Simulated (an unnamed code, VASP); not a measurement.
# Two plane-wave programs on BaHfO3

```
CELL_PARAMETERS angstrom
4.20700 0.00000 0.00000
0.00000 4.20700 0.00000
0.00000 0.00000 4.20700
ATOMIC_POSITIONS crystal
Ba 0.50000 0.50000 0.50000
Hf 0.00000 0.00000 0.00000
O 0.50000 0.00000 0.00000
O 0.00000 0.50000 0.00000
O 0.00000 0.00000 0.50000
```

Alike in both runs: functional PBE; k mesh 3 × 3 × 3; occupations gaussian, width 0.15 eV; no spin polarisation.

The unnamed code relaxed the structure, and its values are those at the end. VASP's run is a single point on that final structure, the one shown.

```csv
,VASP,unnamed code
version,VASP 6.6.1,unnamed code
potentials or method,"VASP PAW PBE potentials, release 64 (Ba_sv, Hf_pv, O)","scalar-relativistic, plane waves, PAW"
plane-wave cutoff (eV),600,420
valence electrons in the cell,38,54
```

|  | VASP | unnamed code | unnamed code less VASP |
| --- | --- | --- | --- |
| gap on the k mesh at the Fermi level (eV) | 3.75 | 3.73 | -0.017 |
| least direct gap on the mesh (eV) | 3.75 | 3.73 | -0.017 |
| pressure (GPa) | -0.6 | 0.1 | +0.72 |

VASP's potentials hold 38 valence electrons a cell and the unnamed code's 54, so a difference there can come from the potentials and not from the codes.

The k mesh is coarse, so the values compare programs but aren't converged. Neither program's run includes spin-orbit coupling.

Time and hardware:

- unnamed code: 5.7 s of wall time on 1 thread of an Intel Xeon Platinum 8259CL (Skylake/Cascade Lake), started by `dft run input.yaml --threads 1 --pin off --max-ram 2560MiB --backend cpu --events-out ev --progress --plain --runs-dir out`.

Each time is that of a single run on a host shared with other jobs, which can slow it. The unnamed code's time covers its whole relaxation, of 4 steps. The unnamed code was a development build. These times show the scale of the cost.
